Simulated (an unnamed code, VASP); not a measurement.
## N: VASP beside the unnamed code

The input INCAR:

```
SYSTEM = N
PREC = Accurate
ENCUT = 1330
EDIFF = 1E-7
ISMEAR = -1
SIGMA = 0.05
LREAL = .FALSE.
LASPH = .TRUE.
NELM = 120
ALGO = Normal
ISIF = 3
LWAVE = .FALSE.
LCHARG = .FALSE.
GGA = PE
IBRION = 2
NSW = 100
EDIFFG = -0.005
GGA_COMPAT = .FALSE.
NELMIN = 4
```

The input KPOINTS:

```
regular mesh
0
G
  19 19 10
  0 0 0
```

POSCAR

```
N
1.0
    2.5123336524      0.0000000000      0.0000000000
   -1.2561668262      2.1757447658      0.0000000000
    0.0000000000      0.0000000000      4.0699805169
N
2
Direct
    0.3333333333      0.6666666667      0.2500000000
    0.6666666667      0.3333333333      0.7500000000
```

Input for the unnamed code:

```yaml
crystal:
  lattice:
    - [2.5123336524, 0.0, 0.0]
    - [-1.2561668262, 2.1757447658, 0.0]
    - [0.0, 0.0, 4.0699805169]
  atoms:
    - { symbol: "N", position: [0.3333333333, 0.6666666667, 0.25] }
    - { symbol: "N", position: [0.6666666667, 0.3333333333, 0.75] }
kpoints:
  mp_grid: { grid: [19, 19, 10] }
scf:
  occupations: { method: fermi_dirac, width: 0.05 }
hamiltonian:
  xc: pbe
  pseudopotentials: { kind: paw, paw: { folder: soft_1 } }
output:
  forces: true
  stress: true
  write_density: true
  write_potential: true
  elf: true
  volumetric_format: npy
relax:
  f_tol: 0.005
  max_steps: 80
  cell: {}
```

Alike in both runs: task relaxation of cell and atoms; functional PBE; k mesh 19 × 19 × 10; occupations fermi-dirac, width 0.05 eV; no spin polarisation.

|  | VASP | unnamed code |
| --- | --- | --- |
| version | VASP 6.6.1 | unnamed code |
| potentials or method | VASP PAW PBE potentials, release 64 (N_h) | PAW with the unnamed code's earlier generated frozen-core files (soft_1), scalar-relativistic |
| plane-wave cutoff (eV) | 1330 | 420 |
| valence electrons in the cell | 10 | 10 |

The unnamed code gave:

```
relaxed volume (Å³/atom)                                                      : 12.17
relaxed length of the cell vector where the two differ most in proportion (Å) : 7.659
```

Problem. Which values does VASP return?

Solution. Relaxed volume (Å³/atom): 9.44; relaxed length of the cell vector where the two differ most in proportion (Å): 5.943.

One of these differences is far larger than is usual between the two programs; its cause wasn't traced.

Noted on VASP's run: the volume moved by over 15 %.

Cost of the runs:

- unnamed code: 119 s of wall time on 1 thread of an Arm Neoverse V1, started by `dft run input.yaml --threads 1 --pin off --max-ram 2048MiB --backend cpu --events-out ev --progress --plain --runs-dir out`.

Each run was timed once on a shared host, so it is rough. The unnamed code's time covers its whole relaxation, of 48 steps. The unnamed code was a development build. These times show the scale of the cost.
